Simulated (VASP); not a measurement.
**SiO2: single point with HSE06**

Crystal: SiO2.

```xyz
6
Lattice="-2.4773 2.4773 3.6557 2.4773 -2.4773 3.6557 2.4773 2.4773 -3.6557" Properties=species:S:1:pos:R:3 pbc="T T T"
Si   -0.0510    0.0665    0.0370
Si   -0.0140    2.4364    1.8967
O     0.4519    1.2242    0.9113
O     1.2395    2.9447    2.7109
O    -1.2234    1.9610    2.7436
O    -0.4013    3.6224    0.8673
```

```json
{
 "Program": "VASP 6.6.1",
 "Task": "single point",
 "Functional": "HSE06",
 "Potentials or basis": "VASP PAW PBE potentials, release 64 (Si, O)",
 "Cutoff": "520 eV",
 "k mesh": "1 × 1 × 1",
 "Occupations": "gaussian, width 0.01 eV",
 "Spin": "no spin polarisation",
 "Dipole correction": "no",
 "Grid for exact exchange (PRECFOCK)": "Normal",
 "Further INCAR settings": "ALGO = Normal; EDIFF = 1e-06; NBANDS = 25",
 "Share of exact exchange": "0.25",
 "Screening parameter": "0.2079 1/Å"
}
```

```json
{
 "Pressure": "3.1 GPa",
 "Largest force": "5.077 eV/Å"
}
```

Forces on the atoms (eV/Å):
```
Si   1.347 -4.720 -1.297
Si   0.125  0.835 -2.650
O    2.091  1.382  1.481
O    0.728  1.750  1.050
O   -2.309 -0.926  1.837
O   -1.982  1.679 -0.422
```

Stress tensor (GPa, compression positive):
```
4.61 3.82 3.42
3.82 1.57 4.23
3.42 4.23 3.12
```

Levels at points of the mesh, in eV from the Fermi level:
```tsv
k point	band 14	band 15	band 16	band 17	band 18	band 19
(0.00, 0.00, 0.00)	-0.93	-0.28	-0.09	7.44	10.49	12.27
```

Run time: 23 s on 1 thread of Intel(R) Xeon(R) Platinum 8559C (Emerald Rapids) (shared host), peak memory 0.33 GiB.

Caveat: the k points lie up to 1.53 Å⁻¹ apart; the PAW data sets were made with another functional, which shifts forces and pressure a little.
